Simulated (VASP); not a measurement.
A run of VASP 6.6.1 is set up as follows.

File INCAR:

```
SYSTEM = BiSCl
  PREC = Accurate
  ENCUT = 400
  EDIFF = 1E-6
  ISMEAR = -1
  SIGMA = 0.5
  LREAL = .False.
  LASPH = .True.
  NELM = 120
  ALGO = Normal
  ISIF = 2
  LWAVE = .False.
  LCHARG = .False.
  LDIPOL = .True.
  IDIPOL = 3
  DIPOL = 0.5 0.5 0.302
  GGA = PS
  NBANDS = 21
  GGA_COMPAT = .False.
  NELMDL = -8
```

File KPOINTS:

```
regular mesh
0
Gamma
  6 6 1
  0 0 0
```

POSCAR

```
BiSCl
1.0
    4.0377623719      0.0000000000      0.0000000000
   -2.0188811859      3.4968047885      0.0000000000
    0.0000000000      0.0000000000     29.8220220616
Bi S Cl
1 1 1
Direct
    0.0000000000      0.0000000000      0.3056195676
    0.3333333333      0.6666666667      0.3530346253
    0.6666666667      0.3333333333      0.2467170105
```

Potentials or basis: VASP PAW PBE potentials, release 64 (Bi_d, S, Cl).

Launch:

```sh
$ cat potpaw_PBE.64/Bi_d/POTCAR potpaw_PBE.64/S/POTCAR potpaw_PBE.64/Cl/POTCAR > POTCAR
$ mpirun -np 1 vasp_std > vasp.out
```

(1) Estimate the band gap on the k mesh.

(2) What does it give for the largest force?

Results:

(1) 1.80 eV (least direct gap 2.10 eV).

(2) 0.126 eV/Å.

Caveat: so wide a smearing shifts energies and pressures; the PAW data sets were made with another functional, which shifts forces and pressure a little; spin-orbit coupling is left out, which moves the levels of the heavy elements.

Time and hardware: the PBEsol single point behind this (3 atoms in its input) took 2.6 min on one MPI rank of Intel Xeon 8259CL. The host was shared with other jobs.
